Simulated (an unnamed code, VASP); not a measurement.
**One calculation of Li3Br, two programs**

```xyz
4
Lattice="3.1011 1.7904 2.5304 -3.1011 1.7904 2.5304 0.0000 -3.5808 2.5304" Properties=species:S:1:pos:R:3 pbc="T T T"
Li    1.5446   -2.6752    3.7957
Li   -3.0891    0.0000    3.7957
Li    1.5446    2.6752    3.7957
Br    0.0000    0.0000    0.0000
```

Change from the starting cell: species swapped into the ScF3 type (R32, No. 155).

Alike in both runs: task relaxation of cell and atoms; functional PBE; k mesh 6 × 6 × 6; occupations gaussian, width 0.1 eV; no spin polarisation.

```csv
,VASP,unnamed code
version,VASP 6.6.1,unnamed code
potentials or method,"VASP PAW PBE potentials, release 64 (Li_sv, Br), cutoff 600 eV","scalar-relativistic, plane waves, PAW"
valence electrons in the cell,16,16
```

The unnamed code gave:

| Item | Value |
| --- | --- |
| gap on the k mesh at the Fermi level, each at its own relaxed structure (eV) | none |
| relaxed volume (Å³/atom) | 24.44 |
| relaxed cell length with the largest relative difference (Å) | 4.652 |

Problem. Estimate VASP's values.

Solution. gap on the k mesh at the Fermi level, each at its own relaxed structure (eV): none; relaxed volume (Å³/atom): 30.97; relaxed cell length with the largest relative difference (Å): 4.985.

A gap of «none» marks a metal or a gap that the smearing closes. One of these differences is far larger than is usual between the two programs; its cause wasn't traced.

Noted on VASP's run: the cutoff is short for stress, so the pressure is rough; the volume moved by over 15 %.

Run times:

|  | VASP | unnamed code |
| --- | --- | --- |
| wall time | not given | 69 s |
| run on | 1 core | 1 thread |
| processor | Intel Xeon Platinum 8259CL (Skylake/Cascade Lake) | Arm Neoverse V1 |
| launch command | `mpirun -np 1 vasp_std > vasp.out` | `dft run input.yaml --threads 1 --pin off --max-ram 2048MiB --backend cpu --events-out ev --progress --plain --runs-dir out` |

Each run was timed once on a host shared with other jobs, which can slow it. The unnamed code's time covers its whole relaxation, of 16 steps. The unnamed code was a development build. These times show the scale of the cost.
